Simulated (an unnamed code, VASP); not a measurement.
One calculation of TaN, two programs

```xyz
2
Lattice="3.1710 0.0000 0.0000 -1.5855 2.7462 0.0000 0.0000 0.0000 2.6538" Properties=species:S:1:pos:R:3 pbc="T T T"
Ta    0.0000    1.8308    1.3269
N     0.0000    0.0000    0.0000
```

Change from the starting cell: strain +0.080 along x and y, -0.080 along z, atoms carried along.

Alike in both runs: task single point; functional r2SCAN; k mesh 24 × 24 × 20; occupations gaussian, width 0.15 eV; no spin polarisation.

|  | VASP | unnamed code |
| --- | --- | --- |
| version | VASP 6.6.1 | unnamed code |
| potentials or method | VASP PAW PBE potentials, release 64 (Ta_sv_GW, N) | scalar-relativistic, plane waves, PAW |
| plane-wave cutoff (eV) | 770 | 500 |
| valence electrons in the cell | 18 | 18 |

|  | VASP | unnamed code | unnamed code less VASP |
| --- | --- | --- | --- |
| gap on the k mesh at the Fermi level (eV) | none | none | - |
| pressure (GPa) | -12.3 | -12.2 | +0.11 |
| traceless stress, the component that is largest in VASP (GPa) | 64.49 | 64.56 | +0.067 |

VASP's potentials were made for PBE, not for r2SCAN. A gap of «none» marks a metal or a gap that the smearing closes. The functional is the same, so the differences come from potentials, cutoffs and numerics.

Spin-orbit coupling is off throughout.

Time and hardware:

|  | VASP | unnamed code |
| --- | --- | --- |
| wall time | not given | 25 s |
| run on | 1 core | 2 threads |
| processor | Intel Xeon 6975P-C (Granite Rapids) | Intel Xeon Platinum 8259CL (Skylake/Cascade Lake) |
| launch command | `mpirun -np 1 vasp_std > vasp.out` | `dft run input.yaml --threads 2 --pin off --max-ram 5120MiB --backend cpu --events-out ev --progress --plain --runs-dir out` |

Each time is that of a single run on a host shared with other jobs, which can slow it. A time includes anything else that the run computed. The unnamed code was a development build. These times show the scale of the cost.
